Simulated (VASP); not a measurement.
Write the native input for VASP 6.6.1 that does the following.

```yaml
Task: single point
Functional: PBE
Dispersion: D3(BJ)
Potentials_or_basis: VASP PAW PBE potentials, release 64 (C)
Cutoff: 520 eV
k_mesh: 16 × 16 × 16
Occupations: gaussian, width 0.03 eV
Spin: no spin polarisation
Dipole_correction: no
Further_INCAR_settings: ALGO = Normal; EDIFF = 1e-06; NBANDS = 11
```

The structure of C lies in POSCAR:

```
C
1.0
    0.0000000000      2.1621849493      3.4425960629
    1.2490042705      0.0000000000      3.4425960629
    1.2490042705      2.1621849493      0.0000000000
C
2
Direct
    0.1930543001      0.8069456999      0.1930543001
    0.8069456999      0.1930543001      0.8069456999
```

This cell differs from its parent crystal: atoms shifted along a free coordinate.

The input as run:

INCAR

```
SYSTEM = C
ALGO     = Normal         ! electronic algorithm
EDIFF    = 1E-6           ! SCF threshold, eV
ENCUT    = 520            ! plane-wave cutoff, eV
GGA      = PE             ! functional
ISIF     = 2              ! what is computed and relaxed
ISMEAR   = 0              ! smearing method
IVDW     = 12             ! dispersion correction
LASPH    = .True.         ! aspherical terms in the spheres
LCHARG   = .False.        ! write CHGCAR
LREAL    = .False.        ! projectors in reciprocal space
LWAVE    = .False.        ! write WAVECAR
NBANDS   = 11             ! bands
NELM     = 100            ! most SCF steps
PREC     = Accurate       ! precision mode
SIGMA    = 0.03           ! smearing width, eV
```

KPOINTS

```
k-points
0
Gamma
  16 16 16
  0 0 0
```

Potentials or basis: VASP PAW PBE potentials, release 64 (C).

Command:

```sh
$ cat potpaw_PBE.64/C/POTCAR > POTCAR
$ mpirun -np 1 vasp_std > vasp.out
```

Results of the run:

| Item | Value |
| --- | --- |
| Pressure | 5.1 GPa |
| Largest force | 7.483 eV/Å |
| Band gap on the k mesh | zero (bands 4 and 5 overlap by 0.80 eV) |
| Dispersion energy per atom | -0.152 eV |

Caveat: the cell differs from its parent crystal (atoms shifted along a free coordinate); the stress differs along the axes, from -5 to 21 GPa; forces of over 1 eV/Å act on the atoms, so gaps and moduli don't describe the material at rest.

Run time: 61 s on 1 thread of Intel(R) Xeon(R) 6975P-C (Granite Rapids), with other jobs on the host, peak memory 0.23 GiB.
